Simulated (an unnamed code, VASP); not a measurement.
# Two plane-wave programs on Sr

```
CELL_PARAMETERS angstrom
0.00000 3.16404 2.79896
3.16404 0.00000 2.79896
3.16404 3.16404 0.00000
ATOMIC_POSITIONS crystal
Sr 0.00000 0.00000 0.00000
```

Change from the starting cell: strain +0.040 along x and y, -0.080 along z, atoms carried along.

Alike in both runs: task single point; functional PBE; k mesh 14 × 14 × 14; occupations gaussian, width 0.15 eV; no spin polarisation.

|  | VASP | unnamed code |
| --- | --- | --- |
| version | VASP 6.6.1 | unnamed code |
| potentials or method | VASP PAW PBE potentials, release 64 (Sr_sv) | scalar-relativistic, plane waves, PAW |
| plane-wave cutoff (eV) | 520 | 420 |
| valence electrons in the cell | 10 | 10 |

|  | VASP | unnamed code | unnamed code less VASP |
| --- | --- | --- | --- |
| gap on the k mesh at the Fermi level (eV) | none | none | - |
| pressure (GPa) | -0.3 | -0.3 | 0.00 |
| traceless stress, the component that is largest in VASP (GPa) | 0.16 | 0.16 | +0.002 |

A gap of «none» marks a metal or a gap that the smearing closes.
